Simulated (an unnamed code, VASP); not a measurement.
**Two plane-wave programs on Si**

The input POSCAR:

```
Si
1.0
    2.6787827946      0.0000000000      0.0000000000
   -1.3393913973      2.3198939513      0.0000000000
    0.0000000000      0.0000000000      4.6897522617
Si
2
Direct
    0.3333333333      0.6666666667      0.2500000000
    0.6666666667      0.3333333333      0.7500000000
```

File INCAR.step1:

```
SYSTEM = Si
PREC = Accurate
ENCUT = 520
ISMEAR = 0
SIGMA = 0.15
LREAL = .FALSE.
LASPH = .TRUE.
NELM = 60
NBANDS = 11
GGA = PE
ALGO = Normal
EDIFF = 1E-4
LWAVE = .TRUE.
LCHARG = .FALSE.
```

File INCAR.step2:

```
SYSTEM = Si
PREC = Accurate
ENCUT = 520
EDIFF = 1E-6
ISMEAR = 0
SIGMA = 0.15
LREAL = .FALSE.
LASPH = .TRUE.
NELM = 60
ALGO = Normal
ISIF = 2
LWAVE = .FALSE.
LCHARG = .FALSE.
METAGGA = R2SCAN
LMIXTAU = .TRUE.
NBANDS = 11
ISTART = 1
```

File KPOINTS:

```
regular mesh
0
G
  24 24 14
  0 0 0
```

Input for the unnamed code:

```yaml
crystal:
  lattice:
    - [2.6787827946, 0.0, 0.0]
    - [-1.3393913973, 2.3198939513, 0.0]
    - [0.0, 0.0, 4.6897522617]
  atoms:
    - { symbol: Si, position: [0.3333333333, 0.6666666667, 0.25] }
    - { symbol: Si, position: [0.6666666667, 0.3333333333, 0.75] }
basis:
  ecutwfc: 500
kpoints:
  mp_grid: { grid: [24, 24, 14] }
hamiltonian:
  xc: r2scan
scf:
  occupations: { method: gaussian, width: 0.15 }
output:
  forces: true
  stress: true
  eigenvalues: true
  write_density: true
  write_potential: true
  elf: true
  volumetric_format: npy
```

Change from the starting cell: strain +0.015 along x and y, +0.030 along z, atoms carried along.

Alike in both runs: task single point; functional r2SCAN; k mesh 24 × 24 × 14; occupations gaussian, width 0.15 eV; no spin polarisation.

```csv
,VASP,unnamed code
version,VASP 6.6.1,unnamed code
potentials or method,"VASP PAW PBE potentials, release 64 (Si)","scalar-relativistic, plane waves, PAW"
plane-wave cutoff (eV),520,500
valence electrons in the cell,8,8
```

```csv
,VASP,unnamed code,unnamed code less VASP
gap on the k mesh at the Fermi level (eV),none,none,-
pressure (GPa),-4.5,-4.6,-0.03
"traceless stress, the component that is largest in VASP (GPa)",-0.99,-1.02,-0.030
```

VASP's potentials were made for PBE, not for r2SCAN. A gap of «none» marks a metal or a gap that the smearing closes. The functional is the same, so the differences come from potentials, cutoffs and numerics.

Cost of the runs:

- unnamed code: 2.8 s of wall time on 2 threads of an AMD EPYC 9R45 (Zen 5), started by `dft run input.yaml --threads 2 --pin off --max-ram 5120MiB --backend cpu --events-out ev --progress --plain --runs-dir out`.

Each run was timed once on a host shared with other jobs, which can slow it. A time includes anything else that the run computed. The unnamed code was a development build.
